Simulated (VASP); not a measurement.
A run of VASP 6.6.1 is set up as follows.

The input INCAR:

```
PREC = Accurate
ENCUT = 500
EDIFF = 1E-6
ISMEAR = -1
SIGMA = 0.08
LREAL = F
LASPH = T
NELM = 120
ALGO = Normal
ISIF = 2
LWAVE = F
LCHARG = F
GGA = PS
NBANDS = 11
GGA_COMPAT = F
```

KPOINTS

```
Automatic mesh
0
Gamma
  17 17 15
```

Contents of POSCAR:

```
Pd
1.0
    2.6471456388      0.0000000000      0.0000000000
   -1.3235728194      2.2924953708      0.0000000000
    0.0000000000      0.0000000000      2.5927923009
Pd
1
Direct
    0.0000000000      0.0000000000      0.0000000000
```

Potentials or basis: VASP PAW PBE potentials, release 64 (Pd).

Command:

```console
$ cat potpaw_PBE.64/Pd/POTCAR > POTCAR
$ mpirun -np 1 vasp_std > vasp.out
```

Question: What does it give for the band gap on the k mesh?

Answer: Zero (bands 5 and 6 overlap by 2.05 eV).

Question: What does it give for the pressure?

Answer: -0.3 GPa.

Stress tensor (GPa, compression positive):
```
-0.22  0.00  0.00
 0.00 -0.22  0.00
 0.00  0.00 -0.41
```

Caveat: the PAW data sets were made with another functional, which shifts forces and pressure a little.

Cost: the PBEsol single point behind this took 21 s of wall time on one MPI rank of Intel Xeon 8481C. The host was shared, so the time is rough.
